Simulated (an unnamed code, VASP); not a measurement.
## One calculation of GaP, two programs

The input INCAR:

```
PREC = Accurate
ENCUT = 500
EDIFF = 1E-6
ISMEAR = 0
SIGMA = 0.01
LREAL = F
LASPH = T
NELM = 120
ALGO = Normal
ISIF = 2
LWAVE = F
LCHARG = F
GGA = PE
NBANDS = 16
GGA_COMPAT = F
```

Contents of KPOINTS:

```
regular mesh
0
Gamma
  6 6 6
```

File POSCAR:

```
GaP
1.0
    0.0000000000      2.7252500000      2.7252500000
    2.7252500000      0.0000000000      2.7252500000
    2.7252500000      2.7252500000      0.0000000000
Ga P
1 1
Direct
    0.0091734703     -0.0091734703      0.0091734703
    0.2500000000      0.2500000000      0.2500000000
```

Input for the unnamed code:

```yaml
crystal:
  lattice:
    - [0.0, 2.72525, 2.72525]
    - [2.72525, 0.0, 2.72525]
    - [2.72525, 2.72525, 0.0]
  atoms:
    - { symbol: Ga, position: [0.009173470323823506, -0.009173470323823506, 0.009173470323823506] }
    - { symbol: P, position: [0.25, 0.25, 0.25] }
basis:
  ecutwfc: 550.0
kpoints:
  mp_grid:
    grid: [6, 6, 6]
hamiltonian:
  xc: pbe
scf:
  max_iter: 50
  occupations:
    method: fixed
output:
  forces: true
```

Alike in both runs: task single point; functional PBE; k mesh 6 × 6 × 6; no spin polarisation.

|  | VASP | unnamed code |
| --- | --- | --- |
| version | VASP 6.6.1 | unnamed code |
| potentials or method | VASP PAW PBE potentials, release 64 (Ga_d, P), cutoff 500 eV | plane waves, PAW |
| occupations | gaussian, width 0.01 eV | fixed |
| valence electrons in the cell | 18 | 18 |

|  | VASP | unnamed code | unnamed code less VASP |
| --- | --- | --- | --- |
| rms of the force components (eV/Å) | 0.289 | 0.291 | +0.0021 |

Atom by atom the forces differ by 0.002 eV/Å (rms over components).
